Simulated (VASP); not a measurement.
CmPd3, 4 atoms in the cell. The structure is cubic, space group Pm-3m (No. 221). Conventional cell: a = 4.147 Å, b = 4.147 Å, c = 4.147 Å, α = 90.00°, β = 90.00°, γ = 90.00°. Within 3.9 Å of Pd (site symmetry 4/mmm) lie 8 Pd at 2.93 Å and 4 Cm at 2.93 Å. Within 3.9 Å of Cm (site symmetry m-3m) lie 12 Pd at 2.93 Å. 

| Property | Result |
| --- | --- |
| Program | VASP 6.6.1 |
| Task | single point |
| Functional | HSE06 |
| Potentials or basis | VASP PAW PBE potentials, release 64 (Pd, Cm) |
| Cutoff | 520 eV |
| k mesh | 3 × 3 × 3 |
| Occupations | fermi-dirac, width 0.1 eV |
| Spin | collinear spin |
| Starting moments | [1.0, 1.0, 1.0, 7.0] μB |
| Dipole correction | no |
| Grid for exact exchange (PRECFOCK) | Normal |
| Further INCAR settings | ALGO = Normal; EDIFF = 1e-06; NBANDS = 36 |
| Share of exact exchange | 0.25 |
| Screening parameter | 0.2079 1/Å |

Potentials or basis: VASP PAW PBE potentials, release 64 (Pd, Cm).

Launch:

```console
$ cat potpaw_PBE.64/Pd/POTCAR potpaw_PBE.64/Cm/POTCAR > POTCAR
$ cp INCAR.step1 INCAR
$ mpirun -np 1 vasp_std > vasp.out
$ cp INCAR.step2 INCAR
$ mpirun -np 1 vasp_std > vasp.out
```

Hardware: 1 thread of AMD EPYC 7R43 64-Core Processor (Zen 3), on a shared host.

Question: How long does it take, and how much memory?

Answer: It took 40 min on 1 thread of AMD EPYC 7R43 64-Core Processor (Zen 3) (shared host), peak memory 0.29 GiB. Counts: k points 4.
